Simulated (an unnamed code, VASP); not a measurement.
# CsI: VASP beside the unnamed code

INCAR

```
SYSTEM = CsI
ALGO     = Normal         ! electronic algorithm
EDIFF    = 1E-6           ! SCF threshold, eV
ENCUT    = 500            ! plane-wave cutoff, eV
GGA      = PE             ! functional
GGA_COMPAT= .False.      
ISIF     = 2              ! what is computed and relaxed
ISMEAR   = 0              ! smearing method
LASPH    = .True.         ! aspherical terms in the spheres
LCHARG   = .False.        ! write CHGCAR
LREAL    = .False.        ! projectors in reciprocal space
LWAVE    = .False.        ! write WAVECAR
NBANDS   = 15             ! bands
NELM     = 120            ! most SCF steps
PREC     = Accurate       ! precision mode
SIGMA    = 0.02           ! smearing width, eV
```

KPOINTS

```
k-points
0
Gamma
  6 6 6
  0 0 0
```

Contents of POSCAR:

```
CsI
1.0
    4.5474651141      0.0000000000      0.0000000000
    0.0000000000      4.5474651141      0.0000000000
    0.0000000000      0.0000000000      4.5474651141
Cs I
1 1
Direct
    0.0000000000      0.0000000000      0.0000000000
    0.5000000000      0.5000000000      0.5000000000
```

Input for the unnamed code:

```yaml
crystal:
  lattice:
    - [4.5474651141, 0.0, 0.0]
    - [0.0, 4.5474651141, 0.0]
    - [0.0, 0.0, 4.5474651141]
  atoms:
    - { symbol: Cs, position: [0.0, 0.0, 0.0] }
    - { symbol: I, position: [0.5, 0.5, 0.5] }
basis:
  ecutwfc: 420
kpoints:
  mp_grid: { grid: [6, 6, 6] }
hamiltonian:
  xc: pbe
scf:
  occupations: { method: gaussian, width: 0.02 }
output:
  forces: true
  stress: true
  eigenvalues: true
```

Alike in both runs: task single point; functional PBE; k mesh 6 × 6 × 6; occupations gaussian, width 0.02 eV; no spin polarisation.

|  | VASP | unnamed code |
| --- | --- | --- |
| version | VASP 6.6.1 | unnamed code |
| potentials or method | VASP PAW PBE potentials, release 64 (Cs_sv, I), cutoff 500 eV | scalar-relativistic, plane waves, PAW |
| valence electrons in the cell | 16 | 26 |

The unnamed code gave:

```
gap on the k mesh at the Fermi level (eV) : 3.93
least direct gap on the mesh (eV)         : 4.02
pressure (GPa)                            : 0.9
```

Question: Estimate VASP's values.

Answer: gap on the k mesh at the Fermi level (eV): 3.92; least direct gap on the mesh (eV): 4.00; pressure (GPa): 1.0.

The functional is the same, so the differences come from potentials, cutoffs and numerics. VASP's potentials hold 16 valence electrons a cell and the unnamed code's 26, so a difference there can come from the potentials and not from the codes.

Neither program's run includes spin-orbit coupling.

Time and hardware:

|  | VASP | unnamed code |
| --- | --- | --- |
| wall time | not given | 7.2 s |
| run on | 1 core | 1 thread |
| processor | Intel Xeon 6975P-C | not recorded |
| launch command | `mpirun -np 1 vasp_std > vasp.out` | `dft run input.yaml --threads 1 --pin off --max-ram 1331MiB --backend cpu --events-out ev --progress --plain --runs-dir out` |

Each run was timed once on a shared host, so it is rough. A run may also have computed things that aren't shown. The unnamed code was a development build. These times show the scale of the cost.
